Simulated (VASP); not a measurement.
# HoAuF4 (P6/mmm) in VASP: notebook

The runs below take HoAuF4 through single point, relaxation of cell and atoms, with PBE.

Program: VASP 6.6.1. These are calculated values, not measurements. Logs are shortened: lines on timing, memory, paths and dates and some standing lists are left out, and cuts for length are marked.

### 1 The cell of the first run

It takes space group P6/mmm (No. 191, hexagonal). The conventional cell has a = 4.028 Å, b = 4.028 Å, c = 8.341 Å, α = 90.00°, β = 90.00°, γ = 120.00°. Within 2.8 Å of Ho (site symmetry 6/mmm) lie 8 F at 2.15 to 2.33 Å. Within 2.7 Å of Au (site symmetry 6/mmm) lie 2 F at 2.02 Å. F (site symmetry -6m2) has 9 F at 2.33 to 3.17 Å and 3 Ho at 2.33 Å within 3.2 Å. Within 2.7 Å of F (site symmetry 6mm) lie 1 Au at 2.02 Å and 1 Ho at 2.15 Å.

The cell was generated, and may not be a known phase.

### 2 Single point, PBE

Input file INCAR:

```
ALGO = Normal
EDIFF = 1E-6
ENCUT = 600
GGA = PE
GGA_COMPAT = F
ISIF = 2
ISMEAR = 0
LASPH = T
LCHARG = F
LMAXMIX = 6
LREAL = F
LWAVE = F
NBANDS = 33
NELM = 200
PREC = Accurate
SIGMA = 0.02
```

Input file KPOINTS:

```
k-points
0
Gamma
  6 6 4
```

Input file POSCAR:

```
HoAuF4
1.0
    4.0279372757      0.0000000000      0.0000000000
   -2.0139686379      3.4882960056      0.0000000000
    0.0000000000      0.0000000000      8.3406246998
Ho Au F
1 1 4
Direct
    0.0000000000      0.0000000000      0.5000000000
    0.0000000000      0.0000000000      0.0000000000
    0.3333333333      0.6666666667      0.5000000000
    0.6666666667      0.3333333333      0.5000000000
    0.0000000000      0.0000000000      0.7581235481
    0.0000000000      0.0000000000      0.2418764519
```

Potentials or basis: VASP PAW PBE potentials, release 64 (Ho_3, Au, F), 4f in core.

Started as:

```
> cat potpaw_PBE.64/Ho_3/POTCAR potpaw_PBE.64/Au/POTCAR potpaw_PBE.64/F/POTCAR > POTCAR
> mpirun -np 1 vasp_std > vasp.out
```

OUTCAR:

```text
EDIFF = 1E-6
   ENCUT = 600
   GGA = PE
   ISIF = 2
   ISMEAR = 0
   LASPH = T
   LREAL = F
   NELM = 200
   PREC = Accurate

 ion  position               nearest neighbor table
   1  0.000  0.000  0.500-   5 2.15   6 2.15   3 2.33   4 2.33   4 2.33   3 2.33   4 2.33   3 2.33

   2  0.000  0.000  0.000-   5 2.02   6 2.02
   3  0.333  0.667  0.500-   1 2.33   1 2.33   1 2.33
   4  0.667  0.333  0.500-   1 2.33   1 2.33   1 2.33
   5  0.000  0.000  0.758-   2 2.02   1 2.15
   6  0.000  0.000  0.242-   2 2.02   1 2.15

  LATTYP: Found a hexagonal cell.
 ALAT       =     4.0279372757
 C/A-ratio  =     2.0706937891

  Lattice vectors:

 A1 = (   4.0279372757,   0.0000000000,   0.0000000000)
 A2 = (  -2.0139686379,   3.4882960056,   0.0000000000)
 A3 = (   0.0000000000,   0.0000000000,   8.3406246998)

Analysis of symmetry for initial positions (statically):
=====================================================================
 Subroutine PRICEL returns:
 Original cell was already a primitive cell.

 Routine SETGRP: Setting up the symmetry group for a
 hexagonal supercell.

 Subroutine GETGRP returns: Found 24 space group operations
 (whereof 24 operations were pure point group operations)
 out of a pool of 24 trial point group operations.

The static configuration has the point symmetry D_6h.

Analysis of symmetry for dynamics (positions and initial velocities):
=====================================================================
 Subroutine PRICEL returns:
 Original cell was already a primitive cell.

 Routine SETGRP: Setting up the symmetry group for a
 hexagonal supercell.

 Subroutine GETGRP returns: Found 24 space group operations
 (whereof 24 operations were pure point group operations)
 out of a pool of 24 trial point group operations.

The dynamic configuration has the point symmetry D_6h.

 Subroutine INISYM returns: Found 24 space group operations
 (whereof 24 operations are pure point group operations),
 and found     1 'primitive' translations

----------------------------------------------------------------------------------------

                                     Primitive cell

  volume of cell :     117.1911

  direct lattice vectors                    reciprocal lattice vectors
     4.027937276  0.000000000  0.000000000     0.248266031  0.143336460  0.000000000
    -2.013968638  3.488296006  0.000000000     0.000000000  0.286672919  0.000000000
     0.000000000  0.000000000  8.340624700     0.000000000  0.000000000  0.119895096

  length of vectors
     4.027937276  4.027937276  8.340624700     0.286672919  0.286672919  0.119895096

  position of ions in fractional coordinates (direct lattice)
     0.000000000  0.000000000  0.500000000
     0.000000000  0.000000000  0.000000000
     0.333333333  0.666666667  0.500000000
     0.666666667  0.333333333  0.500000000
     0.000000000  0.000000000  0.758123548
     0.000000000  0.000000000  0.241876452

  ion indices of the primitive-cell ions
   primitive index   ion index
                 1           1
                 2           2
                 3           3
                 4           4
                 5           5
                 6           6

----------------------------------------------------------------------------------------

 KPOINTS: k-points

Automatic generation of k-mesh.
 Grid dimensions read from file:
 generate k-points for:    6    6    4

 Generating k-lattice:

  Cartesian coordinates                     Fractional coordinates (reciprocal lattice)
     0.041377672  0.023889410  0.000000000     0.166666667 -0.000000000  0.000000000
     0.000000000  0.047778820  0.000000000     0.000000000  0.166666667  0.000000000
     0.000000000  0.000000000  0.029973774     0.000000000  0.000000000  0.250000000

  Length of vectors
     0.047778820  0.047778820  0.029973774

  Shift w.r.t. Gamma in fractional coordinates (k-lattice)
     0.000000000  0.000000000  0.000000000

 Subroutine IBZKPT returns following result:
 ===========================================

 Found     21 irreducible k-points:

 Following reciprocal coordinates:
            Coordinates               Weight
  0.000000  0.000000  0.000000      1.000000
  0.166667 -0.000000  0.000000      6.000000
  0.333333 -0.000000  0.000000      6.000000
  0.500000 -0.000000  0.000000      3.000000
  0.166667  0.166667  0.000000      6.000000
  0.333333  0.166667  0.000000     12.000000
[... 13 lines left out ...]
  0.333333  0.166667  0.500000     12.000000
  0.333333  0.333333  0.500000      2.000000
   k-points           NKPTS =     21   k-points in BZ     NKDIM =     21   number of bands    NBANDS=     33
   number of dos      NEDOS =    301   number of ions     NIONS =      6
   total plane-waves  NPLWV =  71680
   dimension x,y,z NGX =    32 NGY =   32 NGZ =   70
   dimension x,y,z NGXF=    64 NGYF=   64 NGZF=  140
   ions per type =               1   1   4
   NGX,Y,Z   is equivalent  to a cutoff of  13.21, 13.21, 13.95 a.u.
   NGXF,Y,Z  is equivalent  to a cutoff of  26.41, 26.41, 27.90 a.u.
 SYSTEM =  unknown system
   PREC   = accura    normal or accurate (medium, high low for compatibility)
   ISTART =      0    job   : 0-new  1-cont  2-samecut
   ICHARG =      2    charge: 1-file 2-atom 10-const
   ISPIN  =      1    spin polarized calculation?
   LNONCOLLINEAR =      F non collinear calculations
   LSORBIT =      F    spin-orbit coupling
   LASPH  =      T    aspherical Exc in radial PAW
   ENCUT  =  600.0 eV  44.10 Ry    6.64 a.u.   8.04  8.04 16.66*2*pi/ulx,y,z
   NELM   =    200;   NELMIN=  2; NELMDL= -5     # of ELM steps
   EDIFF  = 0.1E-05   stopping-criterion for ELM
   LREAL  =      F    real-space projection
   EDIFFG = 0.1E-04   stopping-criterion for IOM
   NSW    =      0    number of steps for IOM
   IBRION =     -1    ionic relax: 0-MD 1-quasi-New 2-CG
   NFREE  =      0    steps in history (QN), initial steepest desc. (CG)
   ISIF   =      2    stress and relaxation
   ISYM   =      2    0-nonsym 1-usesym 2-fastsym
   POTIM  = 0.5000    time-step for ionic-motion
   TEBEG  =    0.0;   TEEND  =   0.0 temperature during run
   PSTRESS=    0.0 pullay stress
   NELECT =      48.0000    total number of electrons
   NUPDOWN=      -1.0000    fix difference up-down
   EMIN   =  10.00;   EMAX   =-10.00  energy-range for DOS
   EFERMI =   0.00;   METHOD = LEGACY
   ISMEAR =     0;   SIGMA  =   0.02  broadening in eV -4-tet -1-fermi 0-gaus
   EFERMI_NEDOS =   21; number of points for ismear=-14 and -15
   IALGO  =     38    algorithm
   IMIX   =      4    mixing-type and parameters
     AMIX     =   0.40;   BMIX     =  1.00
     AMIX_MAG =   1.60;   BMIX_MAG =  1.00
  volume/ion in A,a.u.               =      19.53       131.81
  Fermi-wavevector in a.u.,A,eV,Ry     =   1.215786  2.297502 20.111247  1.478135
  Thomas-Fermi vector in A             =   2.351161
   LORBIT       =      0    0 simple, 1 ext, 2 COOP (PROOUT), +10 PAW based schemes
   GGA     = PE    functional components
   LHFCALC =     F    Hartree Fock is set to
   AEXX    =    0.0000 exact exchange contribution
   IVDW    =     0    specifies the selected vdW correction
   LEPSILON=     F    determine dielectric tensor
   LRPA    =     F    only Hartree local field effects (RPA)
 non-spin polarized calculation
 Gauss-broadening in eV      SIGMA  =   0.02
  energy-cutoff  :      600.00
  volume of cell :      117.19
 maximum number of plane-waves:      3926
   NGX = 17   NGY = 17   NGZ = 33

 number of electron      48.0000010 magnetization

 Free energy of the ion-electron system (eV)
  ---------------------------------------------------
  ext. energy  EPLUGINS =         0.00000000
  ---------------------------------------------------
  free energy    TOTEN  =       -32.15538463 eV

  energy without entropy =      -32.15538463  energy(sigma->0) =      -32.15538463

 E-fermi :  -0.5264     XC(G=0):  -8.3394

 val. band max:       -0.6522577051   @ k =   0.3333   0.3333   0.5000
 cond. band min:       1.8553787516   @ k =   0.0000   0.0000   0.0000
 fundamental gap:      2.5076364567
 Fermi energy:        -0.5263813096

 k-point     1 :       0.0000    0.0000    0.0000
  band No.  band energies     occupation
      1     -24.4256      2.00000
      2     -23.3947      2.00000
      3     -23.2896      2.00000
      4     -22.7469      2.00000
      5     -22.7469      2.00000
      6     -21.9764      2.00000
[... 25 lines left out ...]
     32       9.0141      0.00000
     33      11.5054      0.00000

 k-point     2 :       0.1667   -0.0000    0.0000
  band No.  band energies     occupation
      1     -24.4209      2.00000
      2     -23.8754      2.00000
      3     -23.3410      2.00000
      4     -22.7637      2.00000
      5     -22.2163      2.00000
      6     -21.9409      2.00000
[... 25 lines left out ...]
     32       8.9095      0.00000
     33       9.3988      0.00000

 k-point     3 :       0.3333   -0.0000    0.0000
  band No.  band energies     occupation
      1     -24.4115      2.00000
      2     -24.3471      2.00000
      3     -23.3368      2.00000
      4     -22.7971      2.00000
      5     -22.3902      2.00000
      6     -21.5424      2.00000
[... 25 lines left out ...]
     32       8.1418      0.00000
     33       9.6433      0.00000

 k-point     4 :       0.5000   -0.0000    0.0000
  band No.  band energies     occupation
      1     -24.5089      2.00000
      2     -24.4068      2.00000
      3     -23.3341      2.00000
      4     -22.8136      2.00000
      5     -22.5058      2.00000
      6     -21.5395      2.00000
[... 25 lines left out ...]
     32       9.2401      0.00000
     33       9.3271      0.00000

 k-point     5 :       0.1667    0.1667    0.0000
  band No.  band energies     occupation
      1     -24.4139      2.00000
      2     -24.2058      2.00000
      3     -23.3378      2.00000
      4     -23.0593      2.00000
      5     -21.9523      2.00000
      6     -21.5439      2.00000
[... 496 lines left out ...]
 k-point    19 :       0.1667    0.1667    0.5000
  band No.  band energies     occupation
      1     -24.4746      2.00000
      2     -24.2057      2.00000
      3     -23.1907      2.00000
      4     -23.0593      2.00000
      5     -21.9523      2.00000
      6     -21.6475      2.00000
[... 25 lines left out ...]
     32       8.5730      0.00000
     33       9.0122      0.00000

 k-point    20 :       0.3333    0.1667    0.5000
  band No.  band energies     occupation
      1     -24.4676      2.00000
      2     -24.3722      2.00000
      3     -23.4153      2.00000
      4     -23.1864      2.00000
      5     -21.8449      2.00000
      6     -21.6429      2.00000
[... 25 lines left out ...]
     32       7.9842      0.00000
     33       9.2999      0.00000

 k-point    21 :       0.3333    0.3333    0.5000
  band No.  band energies     occupation
      1     -24.4653      2.00000
      2     -24.0490      2.00000
      3     -24.0490      2.00000
      4     -23.1852      2.00000
      5     -21.6413      2.00000
      6     -21.2780      2.00000
[... 25 lines left out ...]
     32       8.9253      0.00000
     33       9.5704      0.00000

------------------------ aborting loop because EDIFF is reached ----------------------------------------

  FORCE on cell =-STRESS in cart. coord.  units (eV):
  Direction    XX          YY          ZZ          XY          YZ          ZX
  --------------------------------------------------------------------------------------
  -------------------------------------------------------------------------------------
  Total        0.0950744      0.0950744      0.5791786     -0.0000000      0.0000000      0.0000000
  in kB        1.2998086      1.2998086      7.9182360     -0.0000000      0.0000000      0.0000000
  external PRESSURE =       3.5059511 kB  Pullay stress =       0.0000000 kB

 VOLUME and BASIS-vectors are now :
 -----------------------------------------------------------------------------
  energy-cutoff  :      600.00
  volume of cell :      117.19
      direct lattice vectors                 reciprocal lattice vectors
     4.027937276  0.000000000  0.000000000     0.248266031  0.143336460  0.000000000
    -2.013968638  3.488296006  0.000000000     0.000000000  0.286672919  0.000000000
     0.000000000  0.000000000  8.340624700     0.000000000  0.000000000  0.119895096

 POSITION                                       TOTAL-FORCE (eV/Angst)
 -----------------------------------------------------------------------------------
      0.00000      0.00000      4.17031         0.000000      0.000000      0.000000
      0.00000      0.00000      0.00000         0.000000      0.000000      0.000000
     -0.00000      2.32553      4.17031         0.000000      0.000000      0.000000
      2.01397      1.16277      4.17031        -0.000000     -0.000000      0.000000
      0.00000      0.00000      6.32322         0.000000      0.000000      0.087483
      0.00000      0.00000      2.01740         0.000000     -0.000000     -0.087483
 -----------------------------------------------------------------------------------
    total drift:                                0.000000      0.000000      0.000000

  FREE ENERGIE OF THE ION-ELECTRON SYSTEM (eV)
  ---------------------------------------------------
  free  energy   TOTEN  =       -32.1553846345 eV

  energy  without entropy=      -32.1553846345  energy(sigma->0) =      -32.15538463
```

It took 48 s on 1 thread of Intel Xeon 6975P-C (Granite Rapids), shared host; peak memory 0.3 GiB.

What came out:

```yaml
Free_energy: -32.1554 eV
Pressure: 0.4 GPa
Largest_force: 0.087 eV/Å
Band_gap_on_the_k_mesh: 2.51 eV (least direct gap 3.22 eV)
```

Forces in eV/Å, atoms in the order of the input:
```
Ho   0.000  0.000  0.000
Au   0.000  0.000  0.000
F    0.000  0.000  0.000
F    0.000  0.000  0.000
F    0.000  0.000  0.087
F    0.000  0.000 -0.087
```

Levels at points of the mesh, in eV from the valence-band top:
```tsv
k point	band 22	band 23	band 24	band 25	band 26	band 27
(0.00, 0.00, 0.00)	-1.16	-0.71	-0.71	2.51	6.42	6.53
(0.50, 0.00, 0.00)	-0.77	-0.74	-0.14	3.95	4.64	6.12
(0.00, 0.00, 0.50)	-1.16	-0.65	-0.65	3.17	5.29	6.48
(0.50, 0.00, 0.50)	-0.76	-0.67	-0.03	4.50	4.62	6.06
```

Caveat: spin-orbit coupling is left out, which moves the levels of the heavy elements; the 4f electrons are frozen in the core, so they carry no moment and show no levels. Spin polarisation is off, so any magnetic state and its effect on volume and gap are missing.

### 3 Relaxation of cell and atoms, PBE

This run uses another cell than the first one, of 13.11 Å³/atom.

Input file INCAR:

```
ALGO     = Normal         # electronic algorithm
EDIFF    = 1E-7           # SCF threshold, eV
EDIFFG   = -0.08          # ionic threshold
ENCUT    = 600            # plane-wave cutoff, eV
GGA      = PE             # functional
GGA_COMPAT= F            
IBRION   = 2              # ionic algorithm
ISIF     = 3              # what is computed and relaxed
ISMEAR   = 0              # smearing method
LASPH    = T              # aspherical terms in the spheres
LCHARG   = F              # write CHGCAR
LMAXMIX  = 6              # l up to which the mixer works
LREAL    = F              # projectors in reciprocal space
LWAVE    = F              # write WAVECAR
NELM     = 200            # most SCF steps
NELMIN   = 4            
NSW      = 36             # ionic steps
PREC     = Accurate       # precision mode
SIGMA    = 0.15           # smearing width, eV
```

Input file KPOINTS:

```
k-points
0
Gamma
  4 4 2
```

Input file POSCAR:

```
HoAuF4
1.0
    3.4667524400      0.0000000000      0.0000000000
   -1.7333762200      3.0022956900      0.0000000000
    0.0000000000      0.0000000000      7.5600572900
Ho Au F
1 1 4
Direct
    0.0000000000      0.0000000000      0.0000000000
    0.0000000000      0.0000000000      0.5000000000
    0.3333333300      0.6666666700      0.7469193900
    0.3333333300      0.6666666700      0.2530806100
    0.6666666700      0.3333333300      0.7469193900
    0.6666666700      0.3333333300      0.2530806100
```

Potentials or basis: VASP PAW PBE potentials, release 64 (Ho_3, Au, F), 4f in core.

Started as:

```
> cat potpaw_PBE.64/Ho_3/POTCAR potpaw_PBE.64/Au/POTCAR potpaw_PBE.64/F/POTCAR > POTCAR
> mpirun -np 1 vasp_std > vasp.out
```

It took 3 min on 1 thread of Intel Xeon 6975P-C (Granite Rapids), shared host; peak memory 0.22 GiB.

It converged, with:

```
Free energy                           : -27.8605 eV
Relaxed volume                        : 12.82 Å³/atom
Relaxed cell                          : a = 3.862 Å, b = 3.862 Å, c = 5.956 Å, α = 90.00°, β = 90.00°, γ = 120.00°
Space group after relaxing (to 0.1 Å) : P6/mmm (No. 191)
Energy gained by relaxing             : 1249.9 meV/atom
Ionic steps                           : 11
Pressure after relaxing               : 0.6 GPa
Largest force after relaxing          : 0.059 eV/Å
Band gap on the k mesh                : 0.40 eV (least direct gap 0.58 eV)
```

Forces in eV/Å, atoms in the order of the input:
```
Ho   0.000  0.000  0.000
Au   0.000  0.000  0.000
F    0.000  0.000 -0.059
F    0.000  0.000  0.059
F    0.000  0.000 -0.059
F    0.000  0.000  0.059
```

Stress tensor (GPa, compression positive):
```
0.54 0.00 0.00
0.00 0.54 0.00
0.00 0.00 0.77
```

Step by step:
```
step  energy change (eV)  largest force (eV/Å)  pressure (GPa)  volume (Å³)
   1              0.0000                2.4353           10.08        78.69
   2             -6.1668                1.6939           -9.55        86.04
   3             -6.5730                1.2797          -11.78        87.00
   4             -6.6311                1.1332          -12.40        87.28
   5             -7.2689                0.0914            0.87        74.56
   6             -7.2951                0.3109           -1.94        76.37
   7             -7.4103                0.4142            1.80        74.39
   8             -7.4113                0.4260            2.28        74.16
   9             -7.4629                0.3112            0.81        75.56
  10             -7.4951                0.1232           -1.19        77.94
  11             -7.4993                0.0586            0.62        76.92
```

Final structure:
```yaml
crystal:
  lattice:
    - [3.86173, 0.00000, 0.00000]
    - [-1.93087, 3.34436, 0.00000]
    - [0.00000, 0.00000, 5.95589]
  atoms:
    - { symbol: Ho, position: [0.00000, 0.00000, 0.00000] }
    - { symbol: Au, position: [0.00000, 0.00000, 0.50000] }
    - { symbol: F, position: [0.33333, 0.66667, 0.79704] }
    - { symbol: F, position: [0.33333, 0.66667, 0.20296] }
    - { symbol: F, position: [0.66667, 0.33333, 0.79704] }
    - { symbol: F, position: [0.66667, 0.33333, 0.20296] }
```

Levels at points of the mesh, in eV from the valence-band top:
```
           k point  band 22  band 23  band 24  band 25  band 26  band 27
(0.00, 0.00, 0.00)    -0.63    -0.18    -0.18     0.40     6.95     7.16
(0.50, 0.00, 0.00)    -0.31    -0.26    -0.17     1.98     6.72     6.94
(0.00, 0.00, 0.50)    -0.78    -0.09    -0.09     1.77     3.90     7.15
(0.50, 0.00, 0.50)    -0.47    -0.26     0.00     2.65     4.21     6.19
```

Caveat: the k points lie up to 0.53 Å⁻¹ apart in the final cell; a cell axis changed by over 15 % at a fixed basis, so the end point is rough; spin-orbit coupling is left out, which moves the levels of the heavy elements; the 4f electrons are frozen in the core, so they carry no moment and show no levels; the relaxation stopped at a loose force limit of 0.08 eV/Å, so its end isn't a converged minimum. A k mesh can miss the band edges.

(Continued in part 2 of 2.)
